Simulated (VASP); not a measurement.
A run of VASP 6.6.1:

INCAR

```
PREC = Accurate
ENCUT = 520
EDIFF = 1E-7
ISMEAR = -1
SIGMA = 0.02
LREAL = F
LASPH = T
NELM = 80
ALGO = Normal
ISIF = 2
LWAVE = F
LCHARG = F
GGA = PE
NBANDS = 14
```

KPOINTS

```
regular mesh
0
Gamma
  12 12 6
```

The input POSCAR:

```
Re
1.0
    2.7542299430      0.0000000000      0.0000000000
   -1.3771149715      2.3852330986      0.0000000000
    0.0000000000      0.0000000000      4.4754130260
Re
2
Direct
    0.3333333333      0.6666666667      0.2500000000
    0.6666666667      0.3333333333      0.7500000000
```

Potentials or basis: VASP PAW PBE potentials, release 64 (Re).

Launch:

```sh
$ cat potpaw_PBE.64/Re/POTCAR > POTCAR
$ mpirun -np 1 vasp_std > vasp.out
```

Hardware: 1 thread of Intel(R) Xeon(R) Platinum 8259CL CPU @ 2.50GHz (Skylake/Cascade Lake), on a shared host.

Q: Estimate the wall time of this run.

A: Wall time 21 s on 1 thread of Intel(R) Xeon(R) Platinum 8259CL CPU @ 2.50GHz (Skylake/Cascade Lake), with other jobs on the host, peak memory 0.15 GiB. Counts: scf iterations 13, k points 76.
